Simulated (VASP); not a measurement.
A run of VASP 6.6.1 is set up as follows.

INCAR

```
  ALGO = Normal
  EDIFF = 1E-6
  EDIFFG = -0.01
  ENCUT = 600
  GGA = PS
  IBRION = 2
  ISIF = 4
  ISMEAR = 0
  LASPH = T
  LCHARG = F
  LREAL = F
  LWAVE = F
  NELM = 100
  NSW = 60
  PREC = Accurate
  SIGMA = 0.05
```

The input KPOINTS:

```
k-points
0
Gamma
  10 10 4
```

File POSCAR:

```
AcS
1.0
    4.0308788516      0.0000000000      0.0000000000
   -2.0154394258      3.4908434851      0.0000000000
    0.0000000000      0.0000000000      7.6070625823
Ac S
2 2
Direct
    0.0000000000      0.0000000000      0.0000000000
    0.0000000000      0.0000000000      0.5000000000
    0.3333333333      0.6666666667      0.2500000000
    0.6666666667      0.3333333333      0.7500000000
```

Potentials or basis: VASP PAW PBE potentials, release 64 (Ac, S).

The run is started by

```bash
$ cat potpaw_PBE.64/Ac/POTCAR potpaw_PBE.64/S/POTCAR > POTCAR
$ mpirun -np 1 vasp_std > vasp.out
```

Q: Estimate the band gap on the k mesh.

A: Zero (bands 17 and 18 overlap by 1.12 eV).

Final structure:
```xyz
4
Lattice="4.0261 0.0000 0.0000 -2.0131 3.4867 0.0000 0.0000 0.0000 7.6251" Properties=species:S:1:pos:R:3 pbc="T T T"
Ac   -2.0131    3.4867    0.0000
Ac   -2.0131    3.4867    3.8126
S     0.0000    2.3245    1.9063
S     2.0131    1.1622    5.7188
```

Caveat: spin-orbit coupling is left out, which moves the levels of the heavy elements.

The PBEsol cell relaxation behind this (4 atoms in its input) took 96 s of wall time on one MPI rank of Intel Xeon 6975P-C (Granite Rapids). The host was shared with other jobs, which can slow a run.
